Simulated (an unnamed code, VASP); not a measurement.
## One calculation of HfC, two programs

```xyz
4
Lattice="3.2331 0.0000 0.0000 -1.6166 2.8000 0.0000 0.0000 0.0000 5.7197" Properties=species:S:1:pos:R:3 pbc="T T T"
Hf    0.0000    0.0000    0.0000
Hf    0.0000    0.0000    2.8599
C     0.0000    1.8666    1.4299
C     1.6166    0.9333    4.2898
```

Alike in both runs: functional PBEsol; k mesh 12 × 12 × 9; occupations gaussian, width 0.1 eV; no spin polarisation.

The unnamed code relaxed the structure, and its values are those at the end. VASP's run is a single point on that final structure, the one shown.

```csv
,VASP,unnamed code
version,VASP 6.6.1,unnamed code
potentials or method,"VASP PAW PBE potentials, release 64 (Hf_pv, C)","scalar-relativistic, plane waves, PAW"
plane-wave cutoff (eV),520,420
valence electrons in the cell,28,60
```

The unnamed code gave:

* gap on the k mesh at the Fermi level (eV): none
* pressure (GPa): 0.0

**Question.** What did VASP give for the same quantities?

**Answer.** gap on the k mesh at the Fermi level (eV): none; pressure (GPa): -0.5.

VASP's potentials were made for PBE, not for PBEsol. A gap of «none» marks a metal or a gap that the smearing closes. With one functional, cell and mesh, what is left measures potentials, basis and numerics. VASP's potentials hold 28 valence electrons a cell and the unnamed code's 60, so a difference there can come from the potentials and not from the codes.

Neither program's run includes spin-orbit coupling.

Cost of the runs:

- unnamed code: 84 s of wall time on 1 thread of an Arm Neoverse V1, started by `dft run input.yaml --threads 1 --pin off --max-ram 2560MiB --backend cpu --events-out ev --progress --plain --runs-dir out`.

Each time is that of a single run on a host shared with other jobs, which can slow it. The unnamed code's time covers its whole relaxation, of 8 steps. The unnamed code was a development build. These times show the scale of the cost.
